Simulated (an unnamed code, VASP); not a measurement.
## Bi2Se3 in VASP and in the unnamed code

```
Bi Se
1.0
     2.07150    1.19598    9.54533
    -2.07150    1.19598    9.54533
     0.00000   -2.39196    9.54533
Bi Se
2 3
Direct
  0.59920 0.59920 0.59920
  0.40080 0.40080 0.40080
  0.78830 0.78830 0.78830
  0.21170 0.21170 0.21170
  0.00000 0.00000 0.00000
```

Alike in both runs: task relaxation of cell and atoms; functional PBEsol; k mesh 8 × 8 × 8; occupations fermi-dirac, width 0.05 eV; no spin polarisation.

|  | VASP | unnamed code |
| --- | --- | --- |
| version | VASP 6.6.1 | unnamed code |
| potentials or method | VASP PAW PBE potentials, release 64 (Bi_d, Se) | unnamed-code PAW earlier set |
| plane-wave cutoff (eV) | 500 | 580 |
| valence electrons in the cell | 48 | 94 |

VASP gave:

* gap on the k mesh at the Fermi level, each at its own relaxed structure (eV): 0.11
* relaxed volume (Å³/atom): 28.16
* relaxed length of the cell vector where the two differ most in proportion (Å): 9.817

Estimate the unnamed code's values.

gap on the k mesh at the Fermi level, each at its own relaxed structure (eV): 0.12; relaxed volume (Å³/atom): 28.17; relaxed length of the cell vector where the two differ most in proportion (Å): 9.822.

VASP's potentials were made for PBE, not for PBEsol. VASP's potentials hold 48 valence electrons a cell and the unnamed code's 94, so a difference there can come from the potentials and not from the codes.

Neither program's run includes spin-orbit coupling. Noted on the unnamed code's run: the plane-wave basis is chosen anew once the cell has moved, so the energies of steps on either side of that aren't comparable.

Run times:

|  | VASP | unnamed code |
| --- | --- | --- |
| wall time | not given | 122 s |
| run on | 1 core | 2 threads |
| processor | virtual AMD Turin | Intel Xeon Platinum 8259CL (Skylake/Cascade Lake) |
| launch command | `mpirun -np 1 vasp_std > vasp.out` | `dft run input.yaml --threads 2 --pin off --max-ram 5632MiB --backend cpu --events-out ev --progress --plain --runs-dir out` |

Each time is that of a single run on a host shared with other jobs, which can slow it. The unnamed code's time covers its whole relaxation, of 4 steps. The unnamed code was a development build. These times show the scale of the cost.
